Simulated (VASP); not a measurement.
The system is BP.

```
B P
1.0
    -0.08741    2.29432    2.29432
     2.29432   -0.08741    2.29432
     2.29432    2.29432   -0.08741
B P
1 1
Direct
  0.99886 0.99886 0.99886
  0.25114 0.25114 0.25114
```

This cell differs from its parent crystal: epitaxial 111 strain +5.0%.

Base run:

```yaml
Program: VASP 6.6.1
Functional: r2SCAN
Potentials_or_basis: VASP PAW PBE potentials, release 64 (B, P)
Cutoff: 520 eV
k_mesh: 10 × 10 × 10
Occupations: gaussian, width 0.01 eV
Spin: no spin polarisation
```

Its results: band gap on the k mesh 1.27 eV (least direct gap 3.05 eV); pressure -12.8 GPa; largest force 0.004 eV/Å.

**Question.** The run is repeated on the same cell with these changes: functional from r2SCAN to PBE; occupations from gaussian, width 0.01 eV to fermi-dirac, width 0.02 eV. What comes out?

**Answer.** Band gap on the k mesh 1.08 eV (least direct gap 2.83 eV); pressure -11.1 GPa; largest force 0.039 eV/Å.

Caveats: the cell stands under tension; the PAW data sets were made with another functional, which shifts forces and pressure a little (at least some runs).

A k mesh can miss the band edges.

Wall time of the runs with 2 atoms in the input: PBE single point, 7.4 s; r2SCAN single point, 26 s. They ran on one MPI rank of Intel Xeon 6975P-C (Granite Rapids). Launch command: `mpirun -np 1 vasp_std > vasp.out`. This isn't a like-for-like benchmark. The hosts were shared with other jobs.
